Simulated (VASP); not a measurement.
Write the native input for VASP 6.6.1 that does the following.

- Task: single point
- Functional: LDA
- Potentials or basis: VASP PAW LDA potentials, release 64 (Ta_pv, N)
- Cutoff: 600 eV
- k mesh: 9 × 9 × 12
- Occupations: gaussian, width 0.1 eV
- Spin: no spin polarisation
- Dipole correction: no
- Further INCAR settings: ALGO = Normal; EDIFF = 1e-06; NBANDS = 33

The structure of TaN lies in POSCAR:

```
TaN
1.0
    5.2084955009      0.0000000000      0.0000000000
   -2.6042477504      4.5106894192      0.0000000000
    0.0000000000      0.0000000000      2.9147477500
Ta N
3 3
Direct
    0.0000000000      0.0000000000      0.0000000000
    0.3333333333      0.6666666667      0.5000000000
    0.6666666667      0.3333333333      0.5000000000
    0.3920723021      0.0000000000      0.0000000000
    0.6079276979      0.6079276979      0.0000000000
    0.0000000000      0.3920723021      0.0000000000
```

The input as run:

INCAR

```
SYSTEM = TaN
ALGO = Normal ; EDIFF = 1E-6
ENCUT = 600 ; GGA = CA
GGA_COMPAT = .FALSE. ; ISIF = 2
ISMEAR = 0 ; LASPH = .TRUE.
LCHARG = .FALSE. ; LREAL = .FALSE.
LWAVE = .FALSE. ; NBANDS = 33
NELM = 120 ; PREC = Accurate
SIGMA = 0.1
```

KPOINTS

```
k-points
0
G
  9 9 12
  0 0 0
```

Potentials or basis: VASP PAW LDA potentials, release 64 (Ta_pv, N).

The run is started by

```sh
$ cat potpaw_LDA.64/Ta_pv/POTCAR potpaw_LDA.64/N/POTCAR > POTCAR
$ mpirun -np 1 vasp_std > vasp.out
```

Results of the run:

| Item | Value |
| --- | --- |
| Pressure | -10.2 GPa |
| Largest force | 0.012 eV/Å |
| Band gap on the k mesh | zero (bands 24 and 25 overlap by 3.10 eV) |

Caveat: the cell stands under tension; spin-orbit coupling is left out, which moves the levels of the heavy elements.

Run time: 4.5 min on 1 thread of Intel Xeon 8481C, with other jobs on the host, peak memory 0.3 GiB.
